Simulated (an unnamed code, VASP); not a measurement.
**AlN: VASP beside the unnamed code**

Contents of INCAR:

```
SYSTEM = AlN
  PREC = Accurate
  ENCUT = 520
  EDIFF = 1E-8
  ISMEAR = -1
  SIGMA = 0.02
  LREAL = .False.
  LASPH = .True.
  NELM = 120
  ALGO = Normal
  ISIF = 2
  LWAVE = .False.
  LCHARG = .False.
  GGA = PS
  LEFG = .True.
  NBANDS = 16
  GGA_COMPAT = .False.
```

The input KPOINTS:

```
Automatic mesh
0
Gamma
  11 11 6
  0 0 0
```

POSCAR

```
AlN
1.0
    3.1110021516      0.0000000000      0.0000000000
   -1.5555010758      2.6942068945      0.0000000000
    0.0000000000      0.0000000000      4.8784400000
Al N
2 2
Direct
    0.3333333333      0.6666666667      0.0000000000
    0.6666666667      0.3333333333      0.5000000000
    0.3333333333      0.6666666667      0.3850000000
    0.6666666667      0.3333333333      0.8850000000
```

Input for the unnamed code:

```yaml
crystal:
  lattice:
    - [3.1110021516, 0.0, 0.0]
    - [-1.5555010758, 2.6942068945, 0.0]
    - [0.0, 0.0, 4.87844]
  atoms:
    - { symbol: Al, position: [0.3333333333, 0.6666666667, 0.0] }
    - { symbol: Al, position: [0.6666666667, 0.3333333333, 0.5] }
    - { symbol: "N", position: [0.3333333333, 0.6666666667, 0.385] }
    - { symbol: "N", position: [0.6666666667, 0.3333333333, 0.885] }
kpoints:
  mp_grid: { grid: [11, 11, 6] }
scf:
  occupations: { method: fermi_dirac, width: 0.02 }
hamiltonian:
  xc: pbesol
  pseudopotentials: { kind: all_electron, datasets: crystal }
output:
  forces: true
  stress: true
  eigenvalues: true
  efg: { contact_densities: true }
```

Change from the starting cell: zz strain of -2 %, crystal datasets.

Alike in both runs: task electric field gradients; functional PBEsol; k mesh 11 × 11 × 6; occupations fermi-dirac, width 0.02 eV; no spin polarisation.

|  | VASP | unnamed code |
| --- | --- | --- |
| version | VASP 6.6.1 | unnamed code |
| potentials or method | VASP PAW PBE potentials, release 64 (Al, N), cutoff 520 eV | all-electron PAW with datasets made for the crystal, scalar-relativistic |

|  | VASP | unnamed code | unnamed code less VASP |
| --- | --- | --- | --- |
| gap on the k mesh at the Fermi level (eV) | 4.21 | 4.21 | -0.005 |
| pressure (GPa) | 4.6 | 4.5 | -0.16 |
| traceless stress, the component that is largest in VASP (GPa) | 3.92 | 3.88 | -0.040 |
| rms of the force components (eV/Å) | 0.056 | 0.054 | -0.0024 |
| size of Vzz on the site where it differs most (V/Å²) | 3.9 | 4.1 | +0.18 |

VASP's potentials were made for PBE, not for PBEsol. Atom by atom the forces differ by 0.002 eV/Å (rms over components). The unnamed code ran all-electron here, and VASP with PAW potentials.

Time and hardware:

|  | VASP | unnamed code |
| --- | --- | --- |
| wall time | not given | 12 s |
| run on | 1 core | 1 thread |
| processor | Intel Xeon 8259CL | Arm Neoverse V2 |
| launch command | `mpirun -np 1 vasp_std > vasp.out` | `dft run input.yaml --threads 1 --pin off --max-ram 6144MiB --backend cpu --events-out ev --progress --plain --runs-dir out` |

Each time is that of a single run on a host shared with other jobs, which can slow it. A time includes anything else that the run computed. The unnamed code was a development build. These times show the scale of the cost.
